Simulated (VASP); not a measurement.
# LiPS3 (C2/m) in VASP: single point with PBE

Aim: the single point of LiPS3 with PBE.

Program: VASP 6.6.1. These are calculated values, not measurements. Logs are shortened: lines on timing, memory, paths and dates and some standing lists are left out, and cuts for length are marked.

## 1. The cell of the first run

It takes space group C2/m (No. 12, monoclinic). The conventional cell has a = 11.116 Å, b = 7.007 Å, c = 6.525 Å, α = 90.00°, β = 125.57°, γ = 90.00°. Li (site symmetry 2) has 6 S at 2.54 to 3.26 Å and 2 Li at 3.37 to 3.63 Å and 4 P at 3.54 to 3.66 Å within 3.7 Å. Within 2.6 Å of P (site symmetry m) lie 4 S at 1.99 to 2.15 Å. Within 2.8 Å of S (site symmetry 2) lie 2 P at 2.15 Å. S (site symmetry m) has 1 P at 2.01 Å and 2 Li at 2.58 Å within 2.7 Å. Within 2.6 Å of S (site symmetry m) lie 1 P at 1.99 Å and 2 Li at 2.54 Å.

## 2. Single point, PBE

File INCAR:

```
SYSTEM = LiPS3
ALGO = Normal
EDIFF = 1E-6
ENCUT = 520
GGA = PE
ISIF = 2
ISMEAR = -1
LASPH = .TRUE.
LCHARG = .FALSE.
LREAL = .FALSE.
LWAVE = .FALSE.
NBANDS = 37
NELM = 60
PREC = Accurate
SIGMA = 0.02
```

File KPOINTS:

```
k-points
0
G
  5 5 5
  0 0 0
```

File POSCAR:

```
LiPS3
1.0
    5.5578000000     -3.5035000000      0.0000000000
    5.5578000000      3.5035000000      0.0000000000
   -3.7957900000      0.0000000000      5.3074400000
Li P S
2 2 6
Direct
    0.7591815267      0.2408184733      0.0000000000
    0.2408184733      0.7591815267      0.0000000000
    0.1535368370      0.1535368370      0.5780609966
    0.8464631630      0.8464631630      0.4219390034
    0.2240958698      0.7759041302      0.5000000000
    0.7759041302      0.2240958698      0.5000000000
    0.1971534084      0.1971534084      0.3187434608
    0.8028465916      0.8028465916      0.6812565392
    0.3227540115      0.3227540115      0.9408457535
    0.6772459885      0.6772459885      0.0591542465
```

Potentials or basis: VASP PAW PBE potentials, release 64 (Li_sv, P, S).

The run is started by

```console
cat potpaw_PBE.64/Li_sv/POTCAR potpaw_PBE.64/P/POTCAR potpaw_PBE.64/S/POTCAR > POTCAR
mpirun -np 1 vasp_std > vasp.out
```

OUTCAR:

```text
SYSTEM = LiPS3
   EDIFF = 1E-6
   ENCUT = 520
   GGA = PE
   ISIF = 2
   ISMEAR = -1
   LASPH = .TRUE.
   LREAL = .FALSE.
   NELM = 60
   PREC = Accurate

 ion  position               nearest neighbor table
   1  0.759  0.241  0.000-   9 2.54  10 2.54   7 2.58   8 2.58
   2  0.241  0.759  0.000-   9 2.54  10 2.54   7 2.58   8 2.58
   3  0.154  0.154  0.578-   9 1.99   7 2.01   5 2.15   6 2.15   4 2.94
   4  0.846  0.846  0.422-  10 1.99   8 2.01   5 2.15   6 2.15   3 2.94
   5  0.224  0.776  0.500-   3 2.15   4 2.15
   6  0.776  0.224  0.500-   3 2.15   4 2.15
   7  0.197  0.197  0.319-   3 2.01   2 2.58   1 2.58
   8  0.803  0.803  0.681-   4 2.01   2 2.58   1 2.58
   9  0.323  0.323  0.941-   3 1.99   2 2.54   1 2.54
  10  0.677  0.677  0.059-   4 1.99   2 2.54   1 2.54

  LATTYP: Found a base centered monoclinic cell.
 ALAT       =    11.1156000000
 B/A-ratio  =     0.6303753284
 C/A-ratio  =     0.5870219195
 COS(beta)  =    -0.5817212773

  Lattice vectors:

 A1 = (   5.5578000000,  -3.5035000000,   0.0000000000)
 A2 = (   5.5578000000,   3.5035000000,   0.0000000000)
 A3 = (  -3.7957900000,   0.0000000000,   5.3074400000)

Analysis of symmetry for initial positions (statically):
=====================================================================
 Subroutine PRICEL returns:
 Original cell was already a primitive cell.

 Routine SETGRP: Setting up the symmetry group for a
 base centered monoclinic supercell.

 Subroutine GETGRP returns: Found  4 space group operations
 (whereof  4 operations were pure point group operations)
 out of a pool of  4 trial point group operations.

The static configuration has the point symmetry C_2h.

Analysis of symmetry for dynamics (positions and initial velocities):
=====================================================================
 Subroutine PRICEL returns:
 Original cell was already a primitive cell.

 Routine SETGRP: Setting up the symmetry group for a
 base centered monoclinic supercell.

 Subroutine GETGRP returns: Found  4 space group operations
 (whereof  4 operations were pure point group operations)
 out of a pool of  4 trial point group operations.

The dynamic configuration has the point symmetry C_2h.

 Subroutine INISYM returns: Found  4 space group operations
 (whereof  4 operations are pure point group operations),
 and found     1 'primitive' translations

----------------------------------------------------------------------------------------

                                     Primitive cell

  volume of cell :     206.6903

  direct lattice vectors                    reciprocal lattice vectors
     5.557800000 -3.503500000  0.000000000     0.089963655 -0.142714428  0.064340462
     5.557800000  3.503500000  0.000000000     0.089963655  0.142714428  0.064340462
    -3.795790000  0.000000000  5.307440000     0.000000000  0.000000000  0.188414754

  length of vectors
     6.569905105  6.569905105  6.525100848     0.180556258  0.180556258  0.188414754

  position of ions in fractional coordinates (direct lattice)
     0.759181527  0.240818473  0.000000000
     0.240818473  0.759181527  0.000000000
     0.153536837  0.153536837  0.578060997
     0.846463163  0.846463163  0.421939003
     0.224095870  0.775904130  0.500000000
     0.775904130  0.224095870  0.500000000
     0.197153408  0.197153408  0.318743461
     0.802846592  0.802846592  0.681256539
     0.322754012  0.322754012  0.940845753
     0.677245988  0.677245988  0.059154247

  ion indices of the primitive-cell ions
   primitive index   ion index
                 1           1
                 2           2
                 3           3
                 4           4
                 5           5
                 6           6
                 7           7
                 8           8
                 9           9
                10          10

----------------------------------------------------------------------------------------

 KPOINTS: k-points

Automatic generation of k-mesh.
 Grid dimensions read from file:
 generate k-points for:    5    5    5

 Generating k-lattice:

  Cartesian coordinates                     Fractional coordinates (reciprocal lattice)
     0.017992731 -0.028542886  0.012868092     0.200000000  0.000000000  0.000000000
     0.017992731  0.028542886  0.012868092     0.000000000  0.200000000  0.000000000
     0.000000000  0.000000000  0.037682951     0.000000000  0.000000000  0.200000000

  Length of vectors
     0.036111252  0.036111252  0.037682951

  Shift w.r.t. Gamma in fractional coordinates (k-lattice)
     0.000000000  0.000000000  0.000000000

 Subroutine IBZKPT returns following result:
 ===========================================

 Found     39 irreducible k-points:

 Following reciprocal coordinates:
            Coordinates               Weight
  0.000000  0.000000  0.000000      1.000000
  0.200000 -0.000000  0.000000      4.000000
  0.400000 -0.000000  0.000000      4.000000
  0.200000  0.200000  0.000000      2.000000
  0.400000  0.200000  0.000000      4.000000
 -0.400000  0.200000 -0.000000      4.000000
[... 16 lines left out ...]
 -0.200000 -0.400000  0.200000      4.000000
 -0.200000 -0.200000  0.200000      2.000000
 [... further k-points ...]
   k-points           NKPTS =     39   k-points in BZ     NKDIM =     39   number of bands    NBANDS=     37
   number of dos      NEDOS =    301   number of ions     NIONS =     10
   total plane-waves  NPLWV = 125000
   dimension x,y,z NGX =    50 NGY =   50 NGZ =   50
   dimension x,y,z NGXF=   100 NGYF=  100 NGZF=  100
   ions per type =               2   2   6
   NGX,Y,Z   is equivalent  to a cutoff of  12.65, 12.65, 12.74 a.u.
   NGXF,Y,Z  is equivalent  to a cutoff of  25.30, 25.30, 25.48 a.u.
 SYSTEM =  LiPS3
   PREC   = accura    normal or accurate (medium, high low for compatibility)
   ISTART =      0    job   : 0-new  1-cont  2-samecut
   ICHARG =      2    charge: 1-file 2-atom 10-const
   ISPIN  =      1    spin polarized calculation?
   LNONCOLLINEAR =      F non collinear calculations
   LSORBIT =      F    spin-orbit coupling
   LASPH  =      T    aspherical Exc in radial PAW
   ENCUT  =  520.0 eV  38.22 Ry    6.18 a.u.  12.22 12.22 12.13*2*pi/ulx,y,z
   NELM   =     60;   NELMIN=  2; NELMDL= -5     # of ELM steps
   EDIFF  = 0.1E-05   stopping-criterion for ELM
   LREAL  =      F    real-space projection
   EDIFFG = 0.1E-04   stopping-criterion for IOM
   NSW    =      0    number of steps for IOM
   IBRION =     -1    ionic relax: 0-MD 1-quasi-New 2-CG
   NFREE  =      0    steps in history (QN), initial steepest desc. (CG)
   ISIF   =      2    stress and relaxation
   ISYM   =      2    0-nonsym 1-usesym 2-fastsym
   POTIM  = 0.5000    time-step for ionic-motion
   TEBEG  =    0.0;   TEEND  =   0.0 temperature during run
   PSTRESS=    0.0 pullay stress
   NELECT =      52.0000    total number of electrons
   NUPDOWN=      -1.0000    fix difference up-down
   EMIN   =  10.00;   EMAX   =-10.00  energy-range for DOS
   EFERMI =   0.00;   METHOD = LEGACY
   ISMEAR =    -1;   SIGMA  =   0.02  broadening in eV -4-tet -1-fermi 0-gaus
   EFERMI_NEDOS =   21; number of points for ismear=-14 and -15
   IALGO  =     38    algorithm
   IMIX   =      4    mixing-type and parameters
     AMIX     =   0.40;   BMIX     =  1.00
     AMIX_MAG =   1.60;   BMIX_MAG =  1.00
  volume/ion in A,a.u.               =      20.67       139.48
  Fermi-wavevector in a.u.,A,eV,Ry     =   1.033481  1.952996 14.532156  1.068083
  Thomas-Fermi vector in A             =   2.167730
   LORBIT       =      0    0 simple, 1 ext, 2 COOP (PROOUT), +10 PAW based schemes
   GGA     = PE    functional components
   LHFCALC =     F    Hartree Fock is set to
   AEXX    =    0.0000 exact exchange contribution
   IVDW    =     0    specifies the selected vdW correction
   LEPSILON=     F    determine dielectric tensor
   LRPA    =     F    only Hartree local field effects (RPA)
 non-spin polarized calculation
  energy-cutoff  :      520.00
  volume of cell :      206.69
 maximum number of plane-waves:      5579
 NGX is ok and might be reduce to    50

 number of electron      51.9999991 magnetization

 Free energy of the ion-electron system (eV)
  ---------------------------------------------------
  ext. energy  EPLUGINS =         0.00000000
  ---------------------------------------------------
  free energy    TOTEN  =       -45.07412854 eV

  energy without entropy =      -45.07412854  energy(sigma->0) =      -45.07412854

 E-fermi :   3.2227     XC(G=0):  -8.7108

 val. band max:        2.8424004179   @ k =   0.0000   0.0000   0.0000
 cond. band min:       4.5935859345   @ k =   0.0000   0.0000   0.4000
 fundamental gap:      1.7511855166
 Fermi energy:         3.2226875313

 k-point     1 :       0.0000    0.0000    0.0000
  band No.  band energies     occupation
      1     -42.2421      2.00000
      2     -42.2406      2.00000
      3     -13.2611      2.00000
      4     -11.3233      2.00000
      5     -10.0028      2.00000
      6      -9.7706      2.00000
[... 29 lines left out ...]
     36       9.1802      0.00000
     37       9.5122      0.00000

 k-point     2 :       0.2000   -0.0000    0.0000
  band No.  band energies     occupation
      1     -42.2420      2.00000
      2     -42.2408      2.00000
      3     -13.2304      2.00000
      4     -11.3818      2.00000
      5     -10.0449      2.00000
      6      -9.7527      2.00000
[... 29 lines left out ...]
     36       9.1312      0.00000
     37       9.4363      0.00000

 k-point     3 :       0.4000   -0.0000    0.0000
  band No.  band energies     occupation
      1     -42.2418      2.00000
      2     -42.2410      2.00000
      3     -13.1765      2.00000
      4     -11.4832      2.00000
      5     -10.0700      2.00000
      6      -9.7661      2.00000
[... 29 lines left out ...]
     36       9.1997      0.00000
     37       9.6053      0.00000

 k-point     4 :       0.2000    0.2000    0.0000
  band No.  band energies     occupation
      1     -42.2421      2.00000
      2     -42.2406      2.00000
      3     -13.2072      2.00000
      4     -11.4396      2.00000
      5     -10.0145      2.00000
      6      -9.7685      2.00000
[... 29 lines left out ...]
     36       9.2305      0.00000
     37       9.5653      0.00000
[... 683 lines left out ...]
      1     -42.2421      2.00000
      2     -42.2406      2.00000
      3     -13.1360      2.00000
      4     -11.5606      2.00000
      5     -10.0273      2.00000
      6      -9.7763      2.00000
[... 29 lines left out ...]
     36       9.3433      0.00000
     37       9.5251      0.00000

 k-point    23 :      -0.2000   -0.4000    0.2000
  band No.  band energies     occupation
      1     -42.2420      2.00000
      2     -42.2408      2.00000
      3     -13.1722      2.00000
      4     -11.4941      2.00000
      5     -10.0452      2.00000
      6      -9.7301      2.00000
[... 29 lines left out ...]
     36       9.2343      0.00000
     37       9.5475      0.00000

 k-point    24 :      -0.2000   -0.2000    0.2000
  band No.  band energies     occupation
      1     -42.2421      2.00000
      2     -42.2406      2.00000
      3     -13.2185      2.00000
      4     -11.4043      2.00000
      5     -10.0108      2.00000
      6      -9.7303      2.00000
[... 29 lines left out ...]
     36       9.1808      0.00000
     37       9.6553      0.00000

 [... further k-points ...]

------------------------ aborting loop because EDIFF is reached ----------------------------------------

  FORCE on cell =-STRESS in cart. coord.  units (eV):
  Direction    XX          YY          ZZ          XY          YZ          ZX
  --------------------------------------------------------------------------------------
  -------------------------------------------------------------------------------------
  Total        0.8386701      1.0179729      0.7826799      0.0000000      0.0000000      0.0890620
  in kB        6.5010218      7.8909024      6.0670092      0.0000000      0.0000000      0.6903718
  external PRESSURE =       6.8196445 kB  Pullay stress =       0.0000000 kB

 VOLUME and BASIS-vectors are now :
 -----------------------------------------------------------------------------
  energy-cutoff  :      520.00
  volume of cell :      206.69
      direct lattice vectors                 reciprocal lattice vectors
     5.557800000 -3.503500000  0.000000000     0.089963655 -0.142714428  0.064340462
     5.557800000  3.503500000  0.000000000     0.089963655  0.142714428  0.064340462
    -3.795790000  0.000000000  5.307440000     0.000000000  0.000000000  0.188414754

 POSITION                                       TOTAL-FORCE (eV/Angst)
 -----------------------------------------------------------------------------------
      5.55780     -1.81608      0.00000         0.000000      0.000739     -0.000000
      5.55780      1.81608      0.00000         0.000000     -0.000739     -0.000000
     -0.48754      0.00000      3.06802         0.007591      0.000000      0.008143
      7.80735      0.00000      2.23942        -0.007591      0.000000     -0.008143
      3.65991      1.93326      2.65372         0.000000      0.099188     -0.000000
      3.65991     -1.93326      2.65372         0.000000     -0.099188     -0.000000
      0.98160      0.00000      1.69171        -0.066450      0.000000      0.065208
      6.33821      0.00000      3.61573         0.066450      0.000000     -0.065208
      0.01635      0.00000      4.99348        -0.025348      0.000000     -0.092982
      7.30346      0.00000      0.31396         0.025348      0.000000      0.092982
 -----------------------------------------------------------------------------------
    total drift:                                0.000000     -0.000000      0.000000

  FREE ENERGIE OF THE ION-ELECTRON SYSTEM (eV)
  ---------------------------------------------------
  free  energy   TOTEN  =       -45.0741285431 eV

  energy  without entropy=      -45.0741285430  energy(sigma->0) =      -45.07412854
```

Wall time 15 min (1 thread of Intel Xeon 8481C, shared host); peak memory 0.47 GiB.

Results:

```
Free energy            : -45.0741 eV
Largest force          : 0.099 eV/Å
Band gap on the k mesh : 1.75 eV (least direct gap 2.13 eV)
```

Forces on the atoms (eV/Å):
```
Li   0.000  0.001  0.000
Li   0.000 -0.001  0.000
P    0.008  0.000  0.008
P   -0.008  0.000 -0.008
S    0.000  0.099  0.000
S    0.000 -0.099  0.000
S   -0.066  0.000  0.065
S    0.066  0.000 -0.065
S   -0.025  0.000 -0.093
S    0.025  0.000  0.093
```

Levels at points of the mesh, in eV from the valence-band top:
| k point | band 24 | band 25 | band 26 | band 27 | band 28 | band 29 |
| --- | --- | --- | --- | --- | --- | --- |
| (0.00, 0.00, 0.00) | -0.53 | -0.43 | 0.00 | 2.13 | 2.68 | 3.00 |

Caveat: the cutoff is under 1.25 times the usual one of these potentials, so pressure, stress and relaxed cells hold a basis-set (Pulay) error.
